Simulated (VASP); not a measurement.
# Ge in VASP: relaxation of the atoms with PBEsol

Aim: the relaxation of the atoms of Ge with PBEsol.

All numbers are computed with VASP 6.6.1; they aren't measurements. Logs are shortened: lines on timing, memory, paths and dates and some standing lists are left out, and cuts for length are marked.

### Step 1. The cell of the first run

The cell holds a slab with vacuum, 6 atoms: a = 4.013 Å, b = 4.013 Å, c = 23.373 Å, α = 90.00°, β = 90.00°, γ = 120.00°.

### Step 2. Relaxation of the atoms, PBEsol

Input file INCAR:

```
PREC = Accurate ; ENCUT = 520
EDIFF = 1E-6 ; ISMEAR = -1
SIGMA = 0.02 ; LREAL = False
LASPH = True ; NELM = 100
ALGO = Normal ; ISIF = 2
LWAVE = False ; LCHARG = False
LDIPOL = True ; IDIPOL = 3
DIPOL = 0.5 0.5 0.500 ; GGA = PS
IBRION = 2 ; NSW = 32
EDIFFG = -0.01 ; KPAR = 4
```

Input file KPOINTS:

```
Automatic mesh
0
Gamma
  7 7 1
```

Input file POSCAR:

```
Ge
1.0
    4.0132604624      0.0000000000      0.0000000000
   -2.0066302312      3.4755855125      0.0000000000
    0.0000000000      0.0000000000     23.3728000000
Ge
6
Direct
    0.0000000000      0.0000000000      0.3409403013
    0.3333333333      0.6666666667      0.3744387908
    0.3333333333      0.6666666667      0.4827430397
    0.6666666667      0.3333333333      0.5172569354
    0.6666666667      0.3333333333      0.6255612092
    0.0000000000      0.0000000000      0.6590597220
```

Potentials or basis: VASP PAW PBE potentials, release 64 (Ge_d).

Launch:

```bash
cat potpaw_PBE.64/Ge_d/POTCAR > POTCAR
mpirun -np 4 vasp_std > vasp.out
```

OUTCAR:

```text
PREC = Accurate
   ENCUT = 520
   EDIFF = 1E-6
   ISMEAR = -1
   LREAL = False
   LASPH = True
   NELM = 100
   ISIF = 2
   GGA = PS
   IBRION = 2
   NSW = 32
   EDIFFG = -0.01

 ion  position               nearest neighbor table
   1  0.000  0.000  0.341-   2 2.45   2 2.45   2 2.45
   2  0.333  0.667  0.374-   1 2.45   1 2.45   1 2.45   3 2.53
   3  0.333  0.667  0.483-   4 2.45   4 2.45   4 2.45   2 2.53
   4  0.667  0.333  0.517-   3 2.45   3 2.45   3 2.45   5 2.53
   5  0.667  0.333  0.626-   6 2.45   6 2.45   6 2.45   4 2.53
   6  0.000  0.000  0.659-   5 2.45   5 2.45   5 2.45

  LATTYP: Found a hexagonal cell.
 ALAT       =     4.0132604624
 C/A-ratio  =     5.8238931211

  Lattice vectors:

 A1 = (   4.0132604624,   0.0000000000,   0.0000000000)
 A2 = (  -2.0066302312,   3.4755855125,   0.0000000000)
 A3 = (   0.0000000000,   0.0000000000,  23.3728000000)

Analysis of symmetry for initial positions (statically):
=====================================================================
 Subroutine PRICEL returns:
 Original cell was already a primitive cell.

 Routine SETGRP: Setting up the symmetry group for a
 hexagonal supercell.

 Subroutine GETGRP returns: Found 12 space group operations
 (whereof 12 operations were pure point group operations)
 out of a pool of 24 trial point group operations.

The static configuration has the point symmetry D_3d.

Analysis of symmetry for dynamics (positions and initial velocities):
=====================================================================
 Subroutine PRICEL returns:
 Original cell was already a primitive cell.

 Routine SETGRP: Setting up the symmetry group for a
 hexagonal supercell.

 Subroutine GETGRP returns: Found 12 space group operations
 (whereof 12 operations were pure point group operations)
 out of a pool of 24 trial point group operations.

The dynamic configuration has the point symmetry D_3d.

 Subroutine INISYM returns: Found 12 space group operations
 (whereof 12 operations are pure point group operations),
 and found     1 'primitive' translations

[... 151 lines left out ...]
  volume of cell :      326.01
      direct lattice vectors                 reciprocal lattice vectors
     4.013260462  0.000000000  0.000000000     0.249173960  0.143860653  0.000000000
    -2.006630231  3.475585512  0.000000000     0.000000000  0.287721305  0.000000000
     0.000000000  0.000000000 23.372800000     0.000000000  0.000000000  0.042784775

 POSITION                                       TOTAL-FORCE (eV/Angst)
 -----------------------------------------------------------------------------------
      0.00000      0.00000      7.96873        -0.000000     -0.000000      0.006769
     -0.00000      2.31706      8.75168         0.000000      0.000000     -0.010640
     -0.00000      2.31706     11.28306         0.000000     -0.000000     -0.005254
      2.00663      1.15853     12.08974        -0.000000      0.000000      0.005254
      2.00663      1.15853     14.62112        -0.000000     -0.000000      0.010640
      0.00000      0.00000     15.40407         0.000000     -0.000000     -0.006769
 -----------------------------------------------------------------------------------
    total drift:                               -0.000000      0.000000      0.000002

  FREE ENERGIE OF THE ION-ELECTRON SYSTEM (eV)
  ---------------------------------------------------
  free  energy   TOTEN  =       -27.6383037966 eV

  energy  without entropy=      -27.6346149619  energy(sigma->0) =      -27.63645938

--------------------------------------- Ionic step        2  -------------------------------------------

 number of electron      84.0000063 magnetization

 dipolmoment           0.000000      0.000000      0.000000 electrons x Angstroem

 Free energy of the ion-electron system (eV)
  ---------------------------------------------------
  ext. energy  EPLUGINS =         0.00000000
  ---------------------------------------------------
  free energy    TOTEN  =       -27.63831805 eV

  energy without entropy =      -27.63462658  energy(sigma->0) =      -27.63647232

 E-fermi :  -0.8817     XC(G=0):  -4.8504

 val. band max:       -1.0863660423   @ k =   0.1429   0.1429   0.0000
 cond. band min:      -0.8651260071   @ k =   0.4286   0.1429   0.0000
 fundamental gap:      0.2212400352
 Fermi energy:        -0.8817220093

 k-point     1 :       0.0000    0.0000    0.0000
  band No.  band energies     occupation
      1     -25.3492      2.00000
      2     -25.3492      2.00000
      3     -25.3087      2.00000
      4     -25.2938      2.00000
      5     -25.2883      2.00000
      6     -25.2883      2.00000
[... 413 lines left out ...]
     49       4.4514      0.00000
     50       4.6076      0.00000

------------------------ aborting loop because EDIFF is reached ----------------------------------------

 vacuum level on the upper side and lower side of the slab       (xc-potential included)        -0.070        -0.070

  FORCE on cell =-STRESS in cart. coord.  units (eV):
  Direction    XX          YY          ZZ          XY          YZ          ZX
  --------------------------------------------------------------------------------------
  -------------------------------------------------------------------------------------
  Total       -0.3409120     -0.3409120     -0.0174639      0.0000000      0.0000000      0.0000000
  in kB       -1.6753934     -1.6753934     -0.0858253      0.0000000      0.0000000      0.0000000
  external PRESSURE =      -1.1455373 kB  Pullay stress =       0.0000000 kB

 VOLUME and BASIS-vectors are now :
 -----------------------------------------------------------------------------
  energy-cutoff  :      520.00
  volume of cell :      326.01
      direct lattice vectors                 reciprocal lattice vectors
     4.013260462  0.000000000  0.000000000     0.249173960  0.143860653  0.000000000
    -2.006630231  3.475585512  0.000000000     0.000000000  0.287721305  0.000000000
     0.000000000  0.000000000 23.372800000     0.000000000  0.000000000  0.042784775

 POSITION                                       TOTAL-FORCE (eV/Angst)
 -----------------------------------------------------------------------------------
      2.00663      3.47559      7.96906         0.000000     -0.000000      0.001370
     -0.00000      2.31706      8.75117        -0.000000     -0.000000     -0.003871
     -0.00000      2.31706     11.28280         0.000000     -0.000000     -0.002872
      2.00663      1.15853     12.09000        -0.000000     -0.000000      0.002872
      2.00663      1.15853     14.62163        -0.000000      0.000000      0.003871
     -2.00663      3.47559     15.40374        -0.000000     -0.000000     -0.001370
 -----------------------------------------------------------------------------------
    total drift:                               -0.000000      0.000000      0.000002

  FREE ENERGIE OF THE ION-ELECTRON SYSTEM (eV)
  ---------------------------------------------------
  free  energy   TOTEN  =       -27.6383180531 eV

  energy  without entropy=      -27.6346265824  energy(sigma->0) =      -27.63647232

 reached required accuracy - stopping structural energy minimisation

 vacuum level on the upper side and lower side of the slab         3.759         3.759
```

OSZICAR:

```text
N       E                     dE             d eps       ncg     rms          rms(c)
DAV:   1     0.873228773616E+03    0.87323E+03   -0.44285E+04   962   0.323E+03
[... 21 lines left out ...]
DAV:  23    -0.276383034532E+02   -0.13885E-05   -0.11239E-07   550   0.173E-03    0.102E-04
DAV:  24    -0.276383037966E+02   -0.34336E-06   -0.20904E-08   508   0.145E-03
   1 F= -.27638304E+02 E0= -.27636459E+02  d E =-.276383E+02
       N       E                     dE             d eps       ncg     rms          rms(c)
DAV:   1    -0.276383116679E+02   -0.82147E-05   -0.37900E-03   962   0.351E-01    0.409E-03
DAV:   2    -0.276383176164E+02   -0.59485E-05   -0.63555E-05  1166   0.579E-02    0.183E-03
DAV:   3    -0.276383180531E+02   -0.43676E-06   -0.48614E-06   688   0.329E-02
   2 F= -.27638318E+02 E0= -.27636472E+02  d E =-.142566E-04
```

Run time: 2.5 min. Hardware: 4 MPI ranks of Oxide Virtual Turin-like, shared host; peak memory 0.46 GiB.

Results:

| Item | Value |
| --- | --- |
| Free energy | -27.6383 eV |
| Energy gained by relaxing | 0.0 meV/atom |
| Ionic steps | 2 |
| Largest force after relaxing | 0.004 eV/Å |
| Band gap on the k mesh | zero (bands 42 and 43 overlap by 0.09 eV) |

Forces on the atoms (eV/Å):
```
Ge   0.000  0.000  0.001
Ge   0.000  0.000 -0.004
Ge   0.000  0.000 -0.003
Ge   0.000  0.000  0.003
Ge   0.000  0.000  0.004
Ge   0.000  0.000 -0.001
```

Final structure:
```
Ge
1.0
     4.01326    0.00000    0.00000
    -2.00663    3.47559    0.00000
     0.00000    0.00000   23.37280
Ge
6
Direct
  0.00000 0.00000 0.34095
  0.33333 0.66667 0.37442
  0.33333 0.66667 0.48273
  0.66667 0.33333 0.51727
  0.66667 0.33333 0.62558
  0.00000 0.00000 0.65905
```

Levels at points of the mesh, in eV from the Fermi level:
```
           k point  band 40  band 41  band 42  band 43  band 44  band 45
(0.00, 0.00, 0.00)    -0.33     0.11     0.11     0.55     0.86     1.28
```

Caveat: the PAW data sets were made with another functional, which shifts forces and pressure a little.

The gap in the log of VASP goes by the Fermi energy; the results here count the filled bands.